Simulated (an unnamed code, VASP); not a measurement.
# One calculation of LiH, two programs

```
Li H
1.0
     0.00000    2.70893    2.70893
     2.70893    0.00000    2.70893
     2.70893    2.70893    0.00000
Li H
1 1
Direct
  0.00000 0.00000 0.00000
  0.75000 0.75000 0.75000
```

Change from the starting cell: ordered vacancies on the anion sites of fluorite (F-43m, No. 216).

Alike in both runs: task relaxation of cell and atoms; functional PBE; k mesh 6 × 6 × 6; occupations gaussian, width 0.1 eV; no spin polarisation.

```csv
,VASP,unnamed code
version,VASP 6.6.1,unnamed code
potentials or method,"VASP PAW PBE potentials, release 64 (Li_sv, H_h), cutoff 1230 eV","scalar-relativistic, plane waves, PAW"
valence electrons in the cell,4,4
```

VASP gave:

```
gap on the k mesh at the Fermi level, each at its own relaxed structure (eV)  : 4.29
relaxed volume (Å³/atom)                                                      : 9.87
relaxed length of the cell vector where the two differ most in proportion (Å) : 3.034
```

Task: What did the unnamed code give for the same quantities?

Result: gap on the k mesh at the Fermi level, each at its own relaxed structure (eV): 4.29; relaxed volume (Å³/atom): 9.87; relaxed length of the cell vector where the two differ most in proportion (Å): 3.033.

Noted on VASP's run: the volume moved by over 15 %.

Run times:

- unnamed code: 4.1 s of wall time on 1 thread of an Arm Neoverse V2, started by `dft run input.yaml --threads 1 --pin off --max-ram 2048MiB --backend cpu --events-out ev --progress --plain --runs-dir out`.

Each time is that of a single run on a host shared with other jobs, which can slow it. The unnamed code's time covers its whole relaxation, of 7 steps. The unnamed code was a development build.
